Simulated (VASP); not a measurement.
# Ni (Fm-3m) in VASP: a series of runs

Ni is run at these levels: PBEsol; tasks: single point, relaxation of cell and atoms.

Everything below comes from runs of VASP 6.6.1. Logs are shortened: lines on timing, memory, paths and dates and some standing lists are left out, and cuts for length are marked.

## (1) The cell of the first run

Symmetry: Fm-3m, No. 225, cubic system. The conventional cell has a = 3.459 Å, b = 3.459 Å, c = 3.459 Å, α = 90.00°, β = 90.00°, γ = 90.00°. Ni (site symmetry m-3m) has 12 Ni at 2.45 Å within 3.2 Å.

## (2) Single point, PBEsol

The input, INCAR:

```
SYSTEM = Ni
PREC     = Accurate       ! precision mode
ENCUT    = 520            ! plane-wave cutoff, eV
EDIFF    = 1E-7           ! SCF threshold, eV
ISMEAR   = -1             ! smearing method
SIGMA    = 0.1            ! smearing width, eV
LREAL    = .False.        ! projectors in reciprocal space
LASPH    = .True.         ! aspherical terms in the spheres
NELM     = 80             ! most SCF steps
ALGO     = Normal         ! electronic algorithm
ISIF     = 2              ! what is computed and relaxed
LWAVE    = .False.        ! write WAVECAR
LCHARG   = .False.        ! write CHGCAR
GGA      = PS             ! functional
NBANDS   = 11             ! bands
```

The input, KPOINTS:

```
regular mesh
0
Gamma
  15 15 15
  0 0 0
```

The input, POSCAR:

```
Ni
1.0
    0.0000000000      1.7296566487      1.7296566487
    1.7296566487      0.0000000000      1.7296566487
    1.7296566487      1.7296566487      0.0000000000
Ni
1
Direct
    0.0000000000      0.0000000000      0.0000000000
```

Potentials or basis: VASP PAW PBE potentials, release 64 (Ni).

The run is started by

```bash
$ cat potpaw_PBE.64/Ni/POTCAR > POTCAR
$ mpirun -np 1 vasp_std > vasp.out
```

OUTCAR:

```text
SYSTEM = Ni
   PREC = Accurate
   ENCUT = 520
   EDIFF = 1E-7
   ISMEAR = -1
   LREAL = .False.
   LASPH = .True.
   NELM = 80
   ISIF = 2
   GGA = PS

 ion  position               nearest neighbor table
   1  0.000  0.000  0.000-

  LATTYP: Found a face centered cubic cell.
 ALAT       =     3.4593132974

  Lattice vectors:

 A1 = (   0.0000000000,   1.7296566487,   1.7296566487)
 A2 = (   1.7296566487,   0.0000000000,   1.7296566487)
 A3 = (   1.7296566487,   1.7296566487,   0.0000000000)

Analysis of symmetry for initial positions (statically):
[... 33 lines left out ...]
                                     Primitive cell

  volume of cell :      10.3493

  direct lattice vectors                    reciprocal lattice vectors
     0.000000000  1.729656649  1.729656649    -0.289074713  0.289074713  0.289074713
     1.729656649  0.000000000  1.729656649     0.289074713 -0.289074713  0.289074713
     1.729656649  1.729656649  0.000000000     0.289074713  0.289074713 -0.289074713

  length of vectors
     2.446103891  2.446103891  2.446103891     0.500692091  0.500692091  0.500692091

  position of ions in fractional coordinates (direct lattice)
     0.000000000  0.000000000  0.000000000

  ion indices of the primitive-cell ions
   primitive index   ion index
                 1           1

----------------------------------------------------------------------------------------

 KPOINTS: regular mesh

Automatic generation of k-mesh.
 Grid dimensions read from file:
 generate k-points for:   15   15   15

 Generating k-lattice:

  Cartesian coordinates                     Fractional coordinates (reciprocal lattice)
    -0.019271648  0.019271648  0.019271648     0.066666667  0.000000000  0.000000000
     0.019271648 -0.019271648  0.019271648     0.000000000  0.066666667  0.000000000
     0.019271648  0.019271648 -0.019271648     0.000000000  0.000000000  0.066666667

  Length of vectors
     0.033379473  0.033379473  0.033379473

  Shift w.r.t. Gamma in fractional coordinates (k-lattice)
     0.000000000  0.000000000  0.000000000

 Subroutine IBZKPT returns following result:
 ===========================================

 Found    120 irreducible k-points:

 Following reciprocal coordinates:
            Coordinates               Weight
  0.000000  0.000000  0.000000      1.000000
  0.066667  0.000000  0.000000      8.000000
  0.133333  0.000000  0.000000      8.000000
  0.200000  0.000000  0.000000      8.000000
  0.266667  0.000000  0.000000      8.000000
  0.333333  0.000000  0.000000      8.000000
[... 16 lines left out ...]
  0.133333  0.133333  0.000000      6.000000
  0.200000  0.133333  0.000000     24.000000
 [... further k-points ...]
   k-points           NKPTS =    120   k-points in BZ     NKDIM =    120   number of bands    NBANDS=     11
   number of dos      NEDOS =    301   number of ions     NIONS =      1
   total plane-waves  NPLWV =   5832
   dimension x,y,z NGX =    18 NGY =   18 NGZ =   18
   dimension x,y,z NGXF=    36 NGYF=   36 NGZF=   36
   ions per type =               1
   NGX,Y,Z   is equivalent  to a cutoff of  12.23, 12.23, 12.23 a.u.
   NGXF,Y,Z  is equivalent  to a cutoff of  24.47, 24.47, 24.47 a.u.
 SYSTEM =  Ni
   PREC   = accura    normal or accurate (medium, high low for compatibility)
   ISTART =      0    job   : 0-new  1-cont  2-samecut
   ICHARG =      2    charge: 1-file 2-atom 10-const
   ISPIN  =      1    spin polarized calculation?
   LNONCOLLINEAR =      F non collinear calculations
   LSORBIT =      F    spin-orbit coupling
   LASPH  =      T    aspherical Exc in radial PAW
   ENCUT  =  520.0 eV  38.22 Ry    6.18 a.u.   4.55  4.55  4.55*2*pi/ulx,y,z
   NELM   =     80;   NELMIN=  2; NELMDL= -5     # of ELM steps
   EDIFF  = 0.1E-06   stopping-criterion for ELM
   LREAL  =      F    real-space projection
   EDIFFG = 0.1E-05   stopping-criterion for IOM
   NSW    =      0    number of steps for IOM
   IBRION =     -1    ionic relax: 0-MD 1-quasi-New 2-CG
   NFREE  =      0    steps in history (QN), initial steepest desc. (CG)
   ISIF   =      2    stress and relaxation
   ISYM   =      2    0-nonsym 1-usesym 2-fastsym
   POTIM  = 0.5000    time-step for ionic-motion
   TEBEG  =    0.0;   TEEND  =   0.0 temperature during run
   PSTRESS=    0.0 pullay stress
   NELECT =      10.0000    total number of electrons
   NUPDOWN=      -1.0000    fix difference up-down
   EMIN   =  10.00;   EMAX   =-10.00  energy-range for DOS
   EFERMI =   0.00;   METHOD = LEGACY
   ISMEAR =    -1;   SIGMA  =   0.10  broadening in eV -4-tet -1-fermi 0-gaus
   EFERMI_NEDOS =   21; number of points for ismear=-14 and -15
   IALGO  =     38    algorithm
   IMIX   =      4    mixing-type and parameters
     AMIX     =   0.40;   BMIX     =  1.00
     AMIX_MAG =   1.60;   BMIX_MAG =  1.00
  volume/ion in A,a.u.               =      10.35        69.84
  Fermi-wavevector in a.u.,A,eV,Ry     =   1.618471  3.058467 35.639760  2.619448
  Thomas-Fermi vector in A             =   2.712729
   LORBIT       =      0    0 simple, 1 ext, 2 COOP (PROOUT), +10 PAW based schemes
   GGA     = PS    functional components
   LHFCALC =     F    Hartree Fock is set to
   AEXX    =    0.0000 exact exchange contribution
   IVDW    =     0    specifies the selected vdW correction
   LEPSILON=     F    determine dielectric tensor
   LRPA    =     F    only Hartree local field effects (RPA)
 non-spin polarized calculation
  energy-cutoff  :      520.00
  volume of cell :       10.35
 maximum number of plane-waves:       292
   NGX =  9   NGY =  9   NGZ =  9

 number of electron      10.0000000 magnetization

 number of electron       9.9999992 magnetization

 Free energy of the ion-electron system (eV)
  ---------------------------------------------------
  ext. energy  EPLUGINS =         0.00000000
  ---------------------------------------------------
  free energy    TOTEN  =        -6.13506314 eV

  energy without entropy =       -6.05240831  energy(sigma->0) =       -6.09373572

 E-fermi :   9.7643     XC(G=0): -13.7337

 val. band max:        9.7517430308   @ k =  -0.4667   0.3333   0.0667
 cond. band min:       9.7704264518   @ k =  -0.3333   0.4000   0.2000
 fundamental gap:      0.0186834211
 Fermi energy:         9.7643192654

 k-point     1 :       0.0000    0.0000    0.0000
  band No.  band energies     occupation
      1       0.4930      2.00000
      2       7.7359      2.00000
      3       7.7359      2.00000
      4       7.7359      2.00000
      5       8.9365      1.99949
      6       8.9365      1.99949
      7      33.9787      0.00000
      8      38.2642      0.00000
      9      38.2642      0.00000
     10      38.2642      0.00000
     11      41.4264      0.00000

 k-point     2 :       0.0667    0.0000    0.0000
  band No.  band energies     occupation
      1       0.6735      2.00000
      2       7.6840      2.00000
      3       7.7783      2.00000
      4       7.7783      2.00000
      5       8.9180      1.99958
      6       8.9180      1.99958
      7      33.4566      0.00000
      8      36.2708      0.00000
      9      37.8927      0.00000
     10      37.8927      0.00000
     11      41.9858      0.00000

 k-point     3 :       0.1333    0.0000    0.0000
  band No.  band energies     occupation
      1       1.2036      2.00000
      2       7.5488      2.00000
      3       7.8803      2.00000
      4       7.8803      2.00000
      5       8.8875      1.99969
      6       8.8875      1.99969
      7      30.9004      0.00000
      8      35.0846      0.00000
      9      37.2114      0.00000
     10      37.2114      0.00000
     11      42.4066      0.00000

 k-point     4 :       0.2000    0.0000    0.0000
  band No.  band energies     occupation
      1       2.0414      2.00000
      2       7.3921      2.00000
      3       7.9617      2.00000
      4       7.9617      2.00000
      5       8.9216      1.99956
      6       8.9216      1.99956
      7      27.4607      0.00000
      8      34.5901      0.00000
      9      36.5857      0.00000
     10      36.5857      0.00000
     11      42.5014      0.00000

 k-point     5 :       0.2667    0.0000    0.0000
  band No.  band energies     occupation
      1       3.0861      2.00000
      2       7.3288      2.00000
      3       7.9428      2.00000
      4       7.9428      2.00000
      5       9.0890      1.99767
      6       9.0890      1.99767
      7      24.0714      0.00000
      8      33.9779      0.00000
      9      36.1004      0.00000
     10      36.1004      0.00000
     11      41.4525      0.00000

 k-point     6 :       0.3333    0.0000    0.0000
  band No.  band energies     occupation
      1       4.1040      2.00000
      2       7.5725      2.00000
      3       7.8510      2.00000
      4       7.8510      2.00000
      5       9.3398      1.97174
      6       9.3398      1.97174
      7      20.9334      0.00000
      8      33.3158      0.00000
      9      35.7621      0.00000
     10      35.7621      0.00000
     11      40.0187      0.00000

 k-point     7 :       0.4000    0.0000    0.0000
  band No.  band energies     occupation
      1       4.7493      2.00000
      2       7.7549      2.00000
      3       7.7549      2.00000
      4       8.3516      2.00000
      5       9.5725      1.74382
      6       9.5725      1.74382
      7      18.2305      0.00000
      8      32.7789      0.00000
      9      35.5575      0.00000
     10      35.5575      0.00000
     11      38.9455      0.00000

 k-point     8 :       0.4667    0.0000    0.0000
  band No.  band energies     occupation
      1       4.9797      2.00000
      2       7.6976      2.00000
      3       7.6976      2.00000
      4       9.2898      1.98276
      5       9.7096      1.26698
      6       9.7096      1.26698
      7      16.4151      0.00000
      8      32.4843      0.00000
      9      35.4654      0.00000
     10      35.4654      0.00000
     11      38.3744      0.00000
[... 141 lines left out ...]
 k-point    19 :      -0.2667    0.0667    0.0000
  band No.  band energies     occupation
      1       3.5814      2.00000
      2       7.2740      2.00000
      3       7.8834      2.00000
      4       7.9813      2.00000
      5       8.9831      1.99919
      6       9.4439      1.92197
      7      23.1040      0.00000
      8      31.6993      0.00000
      9      35.5224      0.00000
     10      38.3556      0.00000
     11      39.2278      0.00000

 k-point    20 :      -0.2000    0.0667    0.0000
  band No.  band energies     occupation
      1       2.5196      2.00000
      2       7.2869      2.00000
      3       7.9635      2.00000
      4       8.0375      2.00000
      5       8.7705      1.99990
      6       9.1749      1.99450
      7      26.4293      0.00000
      8      32.1477      0.00000
      9      36.4119      0.00000
     10      38.7971      0.00000
     11      40.5496      0.00000

 k-point    21 :      -0.1333    0.0667    0.0000
  band No.  band energies     occupation
      1       1.6047      2.00000
      2       7.4346      2.00000
      3       7.9490      2.00000
      4       7.9626      2.00000
      5       8.7442      1.99993
      6       9.0174      1.99886
      7      29.8751      0.00000
      8      32.8185      0.00000
      9      36.8942      0.00000
     10      39.0802      0.00000
     11      40.6543      0.00000

 k-point    22 :      -0.0667    0.0667    0.0000
  band No.  band energies     occupation
      1       0.9706      2.00000
      2       7.5910      2.00000
      3       7.8403      2.00000
      4       7.8583      2.00000
      5       8.8300      1.99982
      6       8.9574      1.99937
      7      32.5863      0.00000
      8      34.3221      0.00000
      9      36.9122      0.00000
     10      38.9355      0.00000
     11      41.4284      0.00000

 k-point    23 :       0.1333    0.1333    0.0000
  band No.  band energies     occupation
      1       1.4361      2.00000
      2       7.3812      2.00000
      3       8.0156      2.00000
      4       8.0156      2.00000
      5       8.6206      1.99998
      6       9.0624      1.99821
      7      32.7086      0.00000
      8      34.0715      0.00000
      9      34.0715      0.00000
     10      35.0914      0.00000
     11      42.4103      0.00000

 k-point    24 :       0.2000    0.1333    0.0000
  band No.  band energies     occupation
      1       2.0507      2.00000
      2       7.2061      2.00000
      3       8.1127      2.00000
      4       8.1519      2.00000
      5       8.5553      1.99999
      6       9.1312      1.99645
      7      30.2235      0.00000
      8      32.9316      0.00000
      9      33.1635      0.00000
     10      35.5457      0.00000
     11      40.6380      0.00000

 [... further k-points ...]
[... 5 lines left out ...]
  --------------------------------------------------------------------------------------
  -------------------------------------------------------------------------------------
  Total        0.0013217      0.0013217      0.0013217      0.0000000      0.0000000      0.0000000
  in kB        0.2046056      0.2046056      0.2046056      0.0000000      0.0000000      0.0000000
  external PRESSURE =       0.2046056 kB  Pullay stress =       0.0000000 kB

 VOLUME and BASIS-vectors are now :
 -----------------------------------------------------------------------------
  energy-cutoff  :      520.00
  volume of cell :       10.35
      direct lattice vectors                 reciprocal lattice vectors
     0.000000000  1.729656649  1.729656649    -0.289074713  0.289074713  0.289074713
     1.729656649  0.000000000  1.729656649     0.289074713 -0.289074713  0.289074713
     1.729656649  1.729656649  0.000000000     0.289074713  0.289074713 -0.289074713

 POSITION                                       TOTAL-FORCE (eV/Angst)
 -----------------------------------------------------------------------------------
      0.00000      0.00000      0.00000        -0.000000      0.000000      0.000000
 -----------------------------------------------------------------------------------
    total drift:                                0.000000     -0.000000      0.000000

  FREE ENERGIE OF THE ION-ELECTRON SYSTEM (eV)
  ---------------------------------------------------
  free  energy   TOTEN  =        -6.1350631353 eV

  energy  without entropy=       -6.0524083086  energy(sigma->0) =       -6.09373572
```

It took 6.8 s on 1 thread of AMD EPYC 9R45 (Zen 5), shared host; peak memory 0.09 GiB.

Results:

```yaml
Free_energy: -6.1351 eV
Pressure: 0.0 GPa
Band_gap_on_the_k_mesh: zero (band 5 reaches 9.90 eV, above the bottom of band 6 at 8.89 eV)
```

Caveat: the PAW data sets were made with another functional, which shifts forces and pressure a little; the run has no spin polarisation.

## (3) Relaxation of cell and atoms, PBEsol

This run uses another cell than the first one, of 10.94 Å³/atom, 1.057 times its volume.

The input, INCAR:

```
SYSTEM = Ni
PREC = Accurate ; ENCUT = 600
EDIFF = 1E-6 ; ISMEAR = -1
SIGMA = 0.1 ; LREAL = .False.
LASPH = .True. ; NELM = 80
ALGO = Normal ; ISIF = 3
LWAVE = .False. ; LCHARG = .False.
GGA = PS ; IBRION = 2
NSW = 80 ; EDIFFG = -0.01
```

The input, KPOINTS:

```
Automatic mesh
0
Gamma
  15 15 15
  0 0 0
```

The input, POSCAR:

```
Ni
1.0
    0.0000000000      1.7619400000      1.7619400000
    1.7619400000      0.0000000000      1.7619400000
    1.7619400000      1.7619400000      0.0000000000
Ni
1
Direct
    0.0000000000      0.0000000000      0.0000000000
```

Potentials or basis: VASP PAW PBE potentials, release 64 (Ni).

The run is started by

```bash
$ cat potpaw_PBE.64/Ni/POTCAR > POTCAR
$ mpirun -np 1 vasp_std > vasp.out
```

Run time: 16 s. Hardware: 1 thread of AMD EPYC 9R45 (Zen 5), shared host; peak memory 0.11 GiB.

Results (log left out):

```yaml
Free_energy: -6.1353 eV
Relaxed_volume: 10.35 Å³/atom
Relaxed_cell: a = 2.446 Å, b = 2.446 Å, c = 2.446 Å, α = 60.00°, β = 60.00°, γ = 60.00°
Space_group_after_relaxing_to_0.05_Å: Fm-3m (No. 225)
Energy_gained_by_relaxing: 22.0 meV/atom
Ionic_steps: 3
Pressure_after_relaxing: -0.1 GPa
Band_gap_on_the_k_mesh: zero (band 5 reaches 9.90 eV, above the bottom of band 6 at 8.89 eV)
```

The path:
| step | energy change (eV) | largest force (eV/Å) | pressure (GPa) | volume (Å³) |
| --- | --- | --- | --- | --- |
| 1 | 0.0000 | 0.0000 | -11.16 | 10.94 |
| 2 | 0.0029 | 0.0000 | 14.83 | 9.78 |
| 3 | -0.0220 | 0.0000 | -0.12 | 10.35 |

Final structure:
```yaml
crystal:
  lattice:
    - [0.00000, 1.72968, 1.72968]
    - [1.72968, 0.00000, 1.72968]
    - [1.72968, 1.72968, 0.00000]
  atoms:
    - { symbol: Ni, position: [0.00000, 0.00000, 0.00000] }
```

Levels at points of the mesh, in eV from the Fermi level:
```tsv
k point	band 1	band 2	band 3	band 4	band 5	band 6	band 7	band 8	band 9
(0.00, 0.00, 0.00)	-9.27	-2.03	-2.03	-2.03	-0.83	-0.83	24.21	28.50	28.50
```

Caveat: the PAW data sets were made with another functional, which shifts forces and pressure a little; the run has no spin polarisation.
